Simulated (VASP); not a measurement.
Runs of VASP 6.6.1 on Ga2AsP. Symmetry: P3m1, No. 156, trigonal system. The conventional cell has a = 3.918 Å, b = 3.918 Å, c = 6.459 Å, α = 90.00°, β = 90.00°, γ = 120.00°. P (site symmetry 3m) has 4 Ga at 2.37 to 2.39 Å within 3.1 Å. As (site symmetry 3m) has 4 Ga at 2.42 to 2.46 Å within 3.2 Å. Within 3.1 Å of Ga (site symmetry 3m) lie 1 P at 2.37 Å and 3 As at 2.42 Å. Within 3.2 Å of Ga (site symmetry 3m) lie 3 P at 2.39 Å and 1 As at 2.46 Å. 

| level | potentials or basis | k mesh | cutoff (eV) | gap on the mesh (eV) | pressure (GPa) | largest force (eV/Å) |
| --- | --- | --- | --- | --- | --- | --- |
| PBE | VASP PAW PBE potentials, release 64 (P, As, Ga_d) | 6 × 6 × 2 | 500 | 0.88 | 2.6 | 0.05 |
| r2SCAN | VASP PAW PBE potentials, release 64 (P, As, Ga_d) | 6 × 6 × 2 | 550 | 1.27 | 0.0 | 0.02 |
| PBE | VASP PAW PBE potentials, release 64 (P, As, Ga_d) | 6 × 6 × 4 | 500 | 0.88 | 2.7 | 0.07 |
| PBEsol | VASP PAW PBE potentials, release 64 (P, As, Ga_d) | 6 × 6 × 2 | 500 | 0.81 | (a) | 0.03 |
| LDA | VASP PAW LDA potentials, release 64 (P, As, Ga_d) | 6 × 6 × 2 | 500 | 0.74 | (b) | 0.02 |
| LDA | VASP PAW LDA potentials, release 64 (P, As, Ga_d) | 3 × 3 × 2 | 500 | 0.69 | -1.8 | 0.04 |

Alike in all rows: task single point; no spin polarisation; cell as given; smearing gaussian 0.01 eV.

Question: Estimate the missing entries.

Answer: (a) -0.5; (b) -2.5.

Caveats: some runs use coarse meshes; the PAW data sets were made with another functional, which shifts forces and pressure a little (at least some runs); semilocal functionals underestimate gaps, and a narrow one can read as zero (at least some runs).

A k mesh can miss the band edges, and the runs leave out spin-orbit coupling on As, Ga.

Wall times with 4 atoms in the input: LDA single point (2 runs), 19 to 50 s each; PBE single point (2 runs), 25 to 56 s each; PBEsol single point, 55 s; r2SCAN single point, 2.4 min. They ran on one MPI rank of various AMD EPYC and Intel Xeon processors. Launch command: `mpirun -np 1 vasp_std > vasp.out`. The times give a sense of scale, and aren't a controlled comparison. The hosts were shared with other jobs, which can slow a run.
